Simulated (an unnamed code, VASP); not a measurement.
# SrLi2BS4: VASP beside the unnamed code

The input INCAR:

```
  PREC = Accurate
  ENCUT = 520
  EDIFF = 1E-6
  ISMEAR = 1
  SIGMA = 0.1468
  LREAL = F
  LASPH = T
  NELM = 100
  ALGO = Normal
  ISIF = 2
  LWAVE = F
  LCHARG = T
  GGA = CA
  LELF = T
  LVHAR = T
  NBANDS = 32
```

KPOINTS

```
regular mesh
0
Gamma
  4 4 4
```

File POSCAR:

```
SrLi2BS4
1.0
   -3.1784870000      3.1784870000      3.7794360000
    3.1784870000     -3.1784870000      3.7794360000
    3.1784870000      3.1784870000     -3.7794360000
B Sr Li S
1 1 2 4
Direct
    0.0000000000      0.0000000000      0.0000000000
    0.5000000000      0.5000000000      0.0000000000
    0.2500000000      0.7500000000      0.5000000000
    0.7500000000      0.2500000000      0.5000000000
    0.0352600000      0.0352600000      0.4132000000
    0.9647400000      0.3779400000      0.0000000000
    0.6220600000      0.6220600000      0.5868000000
    0.3779400000      0.9647400000      0.0000000000
```

Input for the unnamed code:

```yaml
crystal:
  lattice:
    - [-3.178487, 3.178487, 3.779436]
    - [3.178487, -3.178487, 3.779436]
    - [3.178487, 3.178487, -3.779436]
  atoms:
    - { symbol: B, position: [0.0, 0.0, 0.0] }
    - { symbol: Sr, position: [0.5, 0.5, 0.0] }
    - { symbol: Li, position: [0.25, 0.75, 0.5] }
    - { symbol: Li, position: [0.75, 0.25, 0.5] }
    - { symbol: S, position: [0.03526, 0.03526, 0.4132] }
    - { symbol: S, position: [0.96474, 0.37794, 0.0] }
    - { symbol: S, position: [0.62206, 0.62206, 0.5868] }
    - { symbol: S, position: [0.37794, 0.96474, 0.0] }
  symmetry: { tolerance: 0.0003 }
kpoints:
  mp_grid: { grid: [4, 4, 4], shift: [0, 0, 0] }
magnetization:
  spin_polarized: false
scf:
  occupations: { method: methfessel_paxton, width: 0.1468 }
  mixing: { algorithm: msr1, beta: 0.5 }
hamiltonian:
  pseudopotentials: { kind: paw }
  xc: lda
basis:
  ecutwfc: 420
output:
  forces: true
  stress: true
  eigenvalues: true
```

Alike in both runs: task single point; functional LDA; k mesh 4 × 4 × 4; occupations methfessel-paxton of order 1, width 0.1468 eV; no spin polarisation.

```csv
,VASP,unnamed code
version,VASP 6.6.1,unnamed code
potentials or method,"VASP PAW LDA potentials, release 64 (B, Sr_sv, Li_sv, S)",PAW plane waves
plane-wave cutoff (eV),520,420
valence electrons in the cell,43,43
```

The unnamed code gave:

```
gap on the k mesh at the Fermi level (eV) : none
rms of the force components (eV/Å)        : 1.139
```

What did VASP give for the same quantities?

gap on the k mesh at the Fermi level (eV): none; rms of the force components (eV/Å): 1.144.

LDA's correlation is that of Perdew and Zunger in VASP and of Perdew and Wang (1992) in the unnamed code. Atom by atom the forces differ by 0.005 eV/Å (rms over components). A gap of «none» marks a metal or a gap that the smearing closes.

Noted on VASP's run: the cutoff is under 1.25 times that of the potentials, so the pressure is a little rough.
